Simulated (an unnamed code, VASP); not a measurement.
One calculation of AlN, two programs

```
Al N
1.0
     2.89187    1.66962    3.76207
    -2.89187    1.66962    3.76207
     0.00000   -3.33924    3.76207
Al N
4 4
Direct
  0.71987 0.03878 0.71987
  0.71987 0.71987 0.03878
  0.03878 0.71987 0.71987
  0.41773 0.41773 0.41773
  0.28366 0.73023 0.28366
  0.28366 0.28366 0.73023
  0.73023 0.28366 0.28366
  0.23985 0.23985 0.23985
```

Alike in both runs: task single point; functional PBE; k mesh 6 × 6 × 6; occupations gaussian, width 0.1 eV; no spin polarisation.

```csv
,VASP,unnamed code
version,VASP 6.6.1,unnamed code
potentials or method,"VASP PAW PBE potentials, release 64 (Al, N)","scalar-relativistic, plane waves, PAW"
plane-wave cutoff (eV),520,420
valence electrons in the cell,32,32
```

```csv
,VASP,unnamed code,unnamed code less VASP
gap on the k mesh at the Fermi level (eV),none,none,-
rms of the force components (eV/Å),9.704,9.689,-0.0150
```

Atom by atom the forces differ by 0.076 eV/Å (rms over components). A gap of «none» marks a metal or a gap that the smearing closes.

How long it took:

|  | VASP | unnamed code |
| --- | --- | --- |
| wall time | not given | 8.1 s |
| run on | 1 core | 1 thread |
| processor | Intel Xeon Platinum 8488C (Sapphire Rapids) | Intel Xeon Platinum 8259CL (Skylake/Cascade Lake) |
| launch command | `mpirun -np 1 vasp_std > vasp.out` | `dft run input.yaml --threads 1 --pin off --max-ram 2560MiB --backend cpu --events-out ev --progress --plain --runs-dir out` |

Each run was timed once on a shared host, so it is rough. A run may also have computed things that aren't shown. The unnamed code was a development build. These times show the scale of the cost.
